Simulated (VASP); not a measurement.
**Cs2Th6F25: electric field gradients with PBE**

Crystal: Cs2Th6F25.

```
CELL_PARAMETERS angstrom
8.26070 0.00000 0.00000
-4.13035 7.15398 0.00000
0.00000 0.00000 8.65190
ATOMIC_POSITIONS crystal
Cs 0.00000 0.00000 0.50000
Cs 0.00000 0.00000 0.00000
Th 0.50000 0.50000 0.26592
Th 0.00000 0.50000 0.26592
Th 0.50000 0.00000 0.26592
Th 0.50000 0.50000 0.73408
Th 0.50000 0.00000 0.73408
Th 0.00000 0.50000 0.73408
F 0.35030 0.35030 0.50000
F 0.00000 0.35030 0.50000
F 0.64970 0.00000 0.50000
F 0.64970 0.64970 0.50000
F 0.00000 0.64970 0.50000
F 0.35030 0.00000 0.50000
F 0.33333 0.66667 0.34500
F 0.66667 0.33333 0.34500
F 0.33333 0.66667 0.65500
F 0.66667 0.33333 0.65500
F 0.63300 0.81650 0.19700
F 0.81650 0.63300 0.19700
F 0.18350 0.81650 0.19700
F 0.36700 0.18350 0.19700
F 0.18350 0.36700 0.19700
F 0.81650 0.18350 0.19700
F 0.18350 0.36700 0.80300
F 0.36700 0.18350 0.80300
F 0.18350 0.81650 0.80300
F 0.81650 0.63300 0.80300
F 0.63300 0.81650 0.80300
F 0.81650 0.18350 0.80300
F 0.50000 0.50000 0.00000
F 0.00000 0.50000 0.00000
F 0.50000 0.00000 0.00000
```

```yaml
Program: VASP 6.6.1
Task: electric field gradients
Functional: PBE
Potentials_or_basis: VASP PAW PBE potentials, release 64 (Cs_sv, Th, F)
Cutoff: 520 eV
k_mesh: 5 × 5 × 4
Occupations: fermi-dirac, width 0.05 eV
Spin: no spin polarisation
Dipole_correction: no
Further_INCAR_settings: LREAL = Auto; ALGO = Normal; EDIFF = 1e-08; NBANDS = 154
```

The pressure is 5.9 GPa and the largest force is 0.249 eV/Å. The band gap on the k mesh is zero (an odd number of electrons rules out a gap without spin polarisation). The largest electric field gradient by atom is Cs +193.4, +58.8; Th +205.2; F +36.5, -33.0, +30.7, +48.1 (each value once) V/Å².

Forces on the atoms (eV/Å):
```
Cs   0.000  0.000  0.000
Cs   0.000  0.000  0.000
Th   0.000  0.000  0.249
Th   0.000  0.000  0.249
Th   0.000  0.000  0.249
Th   0.000  0.000 -0.249
Th   0.000  0.000 -0.249
Th   0.000  0.000 -0.249
F   -0.098 -0.170  0.000
F    0.098 -0.170  0.000
F    0.197  0.000  0.000
F    0.098  0.170  0.000
F   -0.098  0.170  0.000
F   -0.197  0.000  0.000
F    0.000  0.000  0.186
F    0.000  0.000  0.186
F    0.000  0.000 -0.186
F    0.000  0.000 -0.186
F    0.094  0.054 -0.056
F    0.000  0.109 -0.056
F   -0.094  0.054 -0.056
F   -0.094 -0.054 -0.056
F    0.000 -0.109 -0.056
F    0.094 -0.054 -0.056
F    0.000 -0.109  0.056
F   -0.094 -0.054  0.056
F   -0.094  0.054  0.056
F    0.000  0.109  0.056
F    0.094  0.054  0.056
F    0.094 -0.054  0.056
F    0.000  0.000  0.000
F    0.000  0.000  0.000
F    0.000  0.000  0.000
```

Stress tensor (GPa, compression positive):
```
6.45 0.00 0.00
0.00 6.45 0.00
0.00 0.00 4.69
```

Levels at points of the mesh, in eV from the Fermi level:
```tsv
k point	band 130	band 131	band 132	band 133	band 134	band 135
(0.00, 0.00, 0.00)	-7.05	-6.86	-6.86	-0.14	0.19	0.25
(0.00, 0.00, 0.50)	-7.00	-6.89	-6.89	0.06	0.13	0.24
```

Electric field gradients, principal values (V/Å²):
```csv
atom,least,middle,greatest (by size)
1 Cs,-96.689,-96.690,193.378
2 Cs,-29.379,-29.379,58.758
3 Th,-38.237,-166.931,205.169
4 Th,-38.237,-166.932,205.170
5 Th,-38.237,-166.932,205.170
6 Th,-38.237,-166.931,205.169
7 Th,-38.237,-166.932,205.170
8 Th,-38.237,-166.932,205.170
9 F,-14.559,-21.984,36.543
10 F,-14.557,-21.983,36.539
11 F,-14.557,-21.983,36.539
12 F,-14.559,-21.984,36.543
13 F,-14.557,-21.983,36.539
14 F,-14.557,-21.983,36.539
15 F,16.490,16.495,-32.985
16 F,16.490,16.495,-32.985
17 F,16.490,16.495,-32.985
18 F,16.490,16.495,-32.985
19 F,-12.578,-18.167,30.745
20 F,-12.578,-18.167,30.745
21 F,-12.576,-18.165,30.741
22 F,-12.578,-18.167,30.745
23 F,-12.578,-18.167,30.745
24 F,-12.576,-18.165,30.741
25 F,-12.578,-18.167,30.745
26 F,-12.578,-18.167,30.745
27 F,-12.576,-18.165,30.741
28 F,-12.578,-18.167,30.745
29 F,-12.578,-18.167,30.745
30 F,-12.576,-18.165,30.741
31 F,-12.284,-35.806,48.090
32 F,-12.280,-35.812,48.092
33 F,-12.280,-35.812,48.092
```

It took 22 min on 1 × NVIDIA H100 80GB with 1 thread of AMD EPYC 7R13 Processor (Zen 3) (shared host), peak memory 2 GiB.

Caveat: the cell stands under pressure; without QUAD_EFG the Cq values of the log hold for a quadrupole moment of 1 mb, not for the nuclei; spin-orbit coupling is left out, which moves the levels of the heavy elements; an odd number of electrons without spin polarisation forces a metal; a magnetic or distorted state may lie lower.
